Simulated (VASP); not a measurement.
# AlNi (Pm-3m) in VASP: single point with LDA

Aim: the single point of AlNi with LDA.

Program: VASP 6.6.1. These are calculated values, not measurements. Logs are shortened: lines on timing, memory, paths and dates and some standing lists are left out, and cuts for length are marked.

### 1 The cell of the first run

The structure is cubic, space group Pm-3m (No. 221). The conventional cell has a = 2.881 Å, b = 2.881 Å, c = 2.881 Å, α = 90.00°, β = 90.00°, γ = 90.00°. Within 3.3 Å of Al (site symmetry m-3m) lie 8 Ni at 2.50 Å and 6 Al at 2.88 Å. Within 3.3 Å of Ni (site symmetry m-3m) lie 8 Al at 2.50 Å and 6 Ni at 2.88 Å.

### 2 Single point, LDA

File INCAR:

```
SYSTEM = AlNi
ALGO = Normal ; EDIFF = 1E-6
ENCUT = 600 ; GGA = CA
GGA_COMPAT = .False. ; ISIF = 2
ISMEAR = -1 ; LASPH = .True.
LCHARG = .False. ; LREAL = .False.
LWAVE = .False. ; NBANDS = 14
NELM = 120 ; PREC = Accurate
SIGMA = 0.0272
```

File KPOINTS:

```
k-points
0
Gamma
  10 10 10
  0 0 0
```

File POSCAR:

```
AlNi
1.0
    2.8810000000      0.0000000000      0.0000000000
    0.0000000000      2.8810000000      0.0000000000
    0.0000000000      0.0000000000      2.8810000000
Al Ni
1 1
Direct
    0.0000000000      0.0000000000      0.0000000000
    0.5000000000      0.5000000000      0.5000000000
```

Potentials or basis: VASP PAW LDA potentials, release 64 (Al, Ni).

Started as:

```sh
$ cat potpaw_LDA.64/Al/POTCAR potpaw_LDA.64/Ni/POTCAR > POTCAR
$ mpirun -np 1 vasp_std > vasp.out
```

OUTCAR:

```text
SYSTEM = AlNi
   EDIFF = 1E-6
   ENCUT = 600
   GGA = CA
   ISIF = 2
   ISMEAR = -1
   LASPH = .True.
   LREAL = .False.
   NELM = 120
   PREC = Accurate

 ion  position               nearest neighbor table
   1  0.000  0.000  0.000-   2 2.50   2 2.50   2 2.50   2 2.50   2 2.50   2 2.50   2 2.50   2 2.50

   2  0.500  0.500  0.500-   1 2.50   1 2.50   1 2.50   1 2.50   1 2.50   1 2.50   1 2.50   1 2.50

  LATTYP: Found a simple cubic cell.
 ALAT       =     2.8810000000

  Lattice vectors:

 A1 = (   2.8810000000,   0.0000000000,   0.0000000000)
 A2 = (   0.0000000000,   2.8810000000,   0.0000000000)
 A3 = (   0.0000000000,   0.0000000000,   2.8810000000)

Analysis of symmetry for initial positions (statically):
=====================================================================
 Subroutine PRICEL returns:
 Original cell was already a primitive cell.

 Routine SETGRP: Setting up the symmetry group for a
 simple cubic supercell.

 Subroutine GETGRP returns: Found 48 space group operations
 (whereof 48 operations were pure point group operations)
 out of a pool of 48 trial point group operations.

The static configuration has the point symmetry O_h .

Analysis of symmetry for dynamics (positions and initial velocities):
=====================================================================
 Subroutine PRICEL returns:
 Original cell was already a primitive cell.

 Routine SETGRP: Setting up the symmetry group for a
 simple cubic supercell.

 Subroutine GETGRP returns: Found 48 space group operations
 (whereof 48 operations were pure point group operations)
 out of a pool of 48 trial point group operations.

The dynamic configuration has the point symmetry O_h .

 Subroutine INISYM returns: Found 48 space group operations
 (whereof 48 operations are pure point group operations),
 and found     1 'primitive' translations

----------------------------------------------------------------------------------------

                                     Primitive cell

  volume of cell :      23.9128

  direct lattice vectors                    reciprocal lattice vectors
     2.881000000  0.000000000  0.000000000     0.347101701  0.000000000  0.000000000
     0.000000000  2.881000000  0.000000000     0.000000000  0.347101701  0.000000000
     0.000000000  0.000000000  2.881000000     0.000000000  0.000000000  0.347101701

  length of vectors
     2.881000000  2.881000000  2.881000000     0.347101701  0.347101701  0.347101701

  position of ions in fractional coordinates (direct lattice)
     0.000000000  0.000000000  0.000000000
     0.500000000  0.500000000  0.500000000

  ion indices of the primitive-cell ions
   primitive index   ion index
                 1           1
                 2           2

----------------------------------------------------------------------------------------

 KPOINTS: k-points

Automatic generation of k-mesh.
 Grid dimensions read from file:
 generate k-points for:   10   10   10

 Generating k-lattice:

  Cartesian coordinates                     Fractional coordinates (reciprocal lattice)
     0.034710170  0.000000000  0.000000000     0.100000000  0.000000000  0.000000000
     0.000000000  0.034710170  0.000000000     0.000000000  0.100000000  0.000000000
     0.000000000  0.000000000  0.034710170     0.000000000  0.000000000  0.100000000

  Length of vectors
     0.034710170  0.034710170  0.034710170

  Shift w.r.t. Gamma in fractional coordinates (k-lattice)
     0.000000000  0.000000000  0.000000000

 Subroutine IBZKPT returns following result:
 ===========================================

 Found     56 irreducible k-points:

 Following reciprocal coordinates:
            Coordinates               Weight
  0.000000  0.000000  0.000000      1.000000
  0.100000  0.000000  0.000000      6.000000
  0.200000  0.000000  0.000000      6.000000
  0.300000  0.000000  0.000000      6.000000
  0.400000  0.000000  0.000000      6.000000
  0.500000  0.000000  0.000000      3.000000
[... 16 lines left out ...]
  0.200000  0.100000  0.100000     24.000000
  0.300000  0.100000  0.100000     24.000000
 [... further k-points ...]
   k-points           NKPTS =     56   k-points in BZ     NKDIM =     56   number of bands    NBANDS=     14
   number of dos      NEDOS =    301   number of ions     NIONS =      2
   total plane-waves  NPLWV =  13824
   dimension x,y,z NGX =    24 NGY =   24 NGZ =   24
   dimension x,y,z NGXF=    48 NGYF=   48 NGZF=   48
   ions per type =               1   1
   NGX,Y,Z   is equivalent  to a cutoff of  13.85, 13.85, 13.85 a.u.
   NGXF,Y,Z  is equivalent  to a cutoff of  27.70, 27.70, 27.70 a.u.
 SYSTEM =  AlNi
   PREC   = accura    normal or accurate (medium, high low for compatibility)
   ISTART =      0    job   : 0-new  1-cont  2-samecut
   ICHARG =      2    charge: 1-file 2-atom 10-const
   ISPIN  =      1    spin polarized calculation?
   LNONCOLLINEAR =      F non collinear calculations
   LSORBIT =      F    spin-orbit coupling
   LASPH  =      T    aspherical Exc in radial PAW
   ENCUT  =  600.0 eV  44.10 Ry    6.64 a.u.   5.75  5.75  5.75*2*pi/ulx,y,z
   NELM   =    120;   NELMIN=  2; NELMDL= -5     # of ELM steps
   EDIFF  = 0.1E-05   stopping-criterion for ELM
   LREAL  =      F    real-space projection
   EDIFFG = 0.1E-04   stopping-criterion for IOM
   NSW    =      0    number of steps for IOM
   IBRION =     -1    ionic relax: 0-MD 1-quasi-New 2-CG
   NFREE  =      0    steps in history (QN), initial steepest desc. (CG)
   ISIF   =      2    stress and relaxation
   ISYM   =      2    0-nonsym 1-usesym 2-fastsym
   POTIM  = 0.5000    time-step for ionic-motion
   TEBEG  =    0.0;   TEEND  =   0.0 temperature during run
   PSTRESS=    0.0 pullay stress
   NELECT =      13.0000    total number of electrons
   NUPDOWN=      -1.0000    fix difference up-down
   EMIN   =  10.00;   EMAX   =-10.00  energy-range for DOS
   EFERMI =   0.00;   METHOD = LEGACY
   ISMEAR =    -1;   SIGMA  =   0.03  broadening in eV -4-tet -1-fermi 0-gaus
   EFERMI_NEDOS =   21; number of points for ismear=-14 and -15
   IALGO  =     38    algorithm
   IMIX   =      4    mixing-type and parameters
     AMIX     =   0.40;   BMIX     =  1.00
     AMIX_MAG =   1.60;   BMIX_MAG =  1.00
  volume/ion in A,a.u.               =      11.96        80.69
  Fermi-wavevector in a.u.,A,eV,Ry     =   1.336122  2.524904 24.289410  1.785221
  Thomas-Fermi vector in A             =   2.464773
   LORBIT       =      0    0 simple, 1 ext, 2 COOP (PROOUT), +10 PAW based schemes
   GGA     = CA    functional components
   LHFCALC =     F    Hartree Fock is set to
   AEXX    =    0.0000 exact exchange contribution
   IVDW    =     0    specifies the selected vdW correction
   LEPSILON=     F    determine dielectric tensor
   LRPA    =     F    only Hartree local field effects (RPA)
 non-spin polarized calculation
  energy-cutoff  :      600.00
  volume of cell :       23.91
 maximum number of plane-waves:       840
 NGX is ok and might be reduce to    24

 number of electron      13.0000015 magnetization

 Free energy of the ion-electron system (eV)
  ---------------------------------------------------
  ext. energy  EPLUGINS =         0.00000000
  ---------------------------------------------------
  free energy    TOTEN  =       -12.17107287 eV

  energy without entropy =      -12.16942093  energy(sigma->0) =      -12.17024690

 E-fermi :   9.7777     XC(G=0): -12.3005

 val. band max:        9.7548924182   @ k =   0.4000   0.4000   0.2000
 cond. band min:       9.8409545254   @ k =   0.4000   0.3000   0.2000
 fundamental gap:      0.0860621072
 Fermi energy:         9.7776662016

 k-point     1 :       0.0000    0.0000    0.0000
  band No.  band energies     occupation
      1      -1.3336      2.00000
      2       6.5060      2.00000
      3       6.5060      2.00000
      4       8.1867      2.00000
      5       8.1867      2.00000
      6       8.1867      2.00000
      7      15.2177      0.00000
      8      15.2177      0.00000
      9      15.2177      0.00000
     10      17.9732      0.00000
     11      17.9732      0.00000
     12      23.3049      0.00000
     13      30.5554      0.00000
     14      30.5554      0.00000

 k-point     2 :       0.1000    0.0000    0.0000
  band No.  band energies     occupation
      1      -1.1498      2.00000
      2       6.4911      2.00000
      3       6.5481      2.00000
      4       8.1086      2.00000
      5       8.1086      2.00000
      6       8.1952      2.00000
      7      13.6404      0.00000
      8      15.4587      0.00000
      9      15.4587      0.00000
     10      17.9839      0.00000
     11      19.3404      0.00000
     12      23.9711      0.00000
     13      28.8398      0.00000
     14      28.8398      0.00000

 k-point     3 :       0.2000    0.0000    0.0000
  band No.  band energies     occupation
      1      -0.6037      2.00000
      2       6.3484      2.00000
      3       6.6606      2.00000
      4       7.9169      2.00000
      5       7.9169      2.00000
      6       8.2174      2.00000
      7      11.4690      0.00000
      8      16.1417      0.00000
      9      16.1417      0.00000
     10      18.0146      0.00000
     11      20.8275      0.00000
     12      26.0779      0.00000
     13      26.3935      0.00000
     14      26.3935      0.00000
[... 324 lines left out ...]
 k-point    23 :       0.2000    0.1000    0.1000
  band No.  band energies     occupation
      1      -0.2460      2.00000
      2       6.4600      2.00000
      3       6.6721      2.00000
      4       7.8138      2.00000
      5       7.8393      2.00000
      6       8.0679      2.00000
      7      11.7809      0.00000
      8      14.3596      0.00000
      9      15.0891      0.00000
     10      20.2840      0.00000
     11      22.1681      0.00000
     12      24.7332      0.00000
     13      24.9785      0.00000
     14      26.5220      0.00000

 k-point    24 :       0.3000    0.1000    0.1000
  band No.  band energies     occupation
      1       0.6328      2.00000
      2       5.9172      2.00000
      3       6.8245      2.00000
      4       7.5959      2.00000
      5       7.6764      2.00000
      6       8.1011      2.00000
      7      10.1276      0.00001
      8      15.1844      0.00000
      9      16.0050      0.00000
     10      20.0753      0.00000
     11      22.5800      0.00000
     12      23.1392      0.00000
     13      23.6996      0.00000
     14      27.6443      0.00000

 [... further k-points ...]

------------------------ aborting loop because EDIFF is reached ----------------------------------------

  FORCE on cell =-STRESS in cart. coord.  units (eV):
  Direction    XX          YY          ZZ          XY          YZ          ZX
  --------------------------------------------------------------------------------------
  -------------------------------------------------------------------------------------
  Total       -1.2368084     -1.2368084     -1.2368084     -0.0000000     -0.0000000      0.0000000
  in kB      -82.8673082    -82.8673082    -82.8673082     -0.0000000     -0.0000000      0.0000000
  external PRESSURE =     -82.8673082 kB  Pullay stress =       0.0000000 kB

 VOLUME and BASIS-vectors are now :
 -----------------------------------------------------------------------------
  energy-cutoff  :      600.00
  volume of cell :       23.91
      direct lattice vectors                 reciprocal lattice vectors
     2.881000000  0.000000000  0.000000000     0.347101701  0.000000000  0.000000000
     0.000000000  2.881000000  0.000000000     0.000000000  0.347101701  0.000000000
     0.000000000  0.000000000  2.881000000     0.000000000  0.000000000  0.347101701

 POSITION                                       TOTAL-FORCE (eV/Angst)
 -----------------------------------------------------------------------------------
      0.00000      0.00000      0.00000         0.000000      0.000000      0.000000
      1.44050      1.44050      1.44050         0.000000      0.000000      0.000000
 -----------------------------------------------------------------------------------
    total drift:                                0.000000      0.000000     -0.000000

  FREE ENERGIE OF THE ION-ELECTRON SYSTEM (eV)
  ---------------------------------------------------
  free  energy   TOTEN  =       -12.1710728654 eV

  energy  without entropy=      -12.1694209322  energy(sigma->0) =      -12.17024690
```

Run time: 7.3 s. Hardware: 1 thread of Intel Xeon (Emerald Rapids), shared host; peak memory 0.14 GiB.

What came out:

```yaml
Free_energy: -12.1711 eV
Pressure: -8.3 GPa
Band_gap_on_the_k_mesh: zero (an odd number of electrons rules out a gap without spin polarisation)
```

Levels at points of the mesh, in eV from the Fermi level:
```tsv
k point	band 4	band 5	band 6	band 7	band 8	band 9
(0.00, 0.00, 0.00)	-1.59	-1.59	-1.59	5.44	5.44	5.44
(0.50, 0.00, 0.00)	-2.30	-2.30	-1.50	-0.69	8.34	9.96
(0.50, 0.50, 0.00)	-2.85	-2.12	-2.12	-1.06	1.43	2.44
(0.50, 0.50, 0.50)	-1.03	-1.03	2.01	2.01	2.01	3.57
```

Caveat: the cell stands under tension. Spin polarisation is off, so any magnetic state and its effect on volume and gap are missing.

The gap in the log of VASP goes by the Fermi energy; the results here count the filled bands.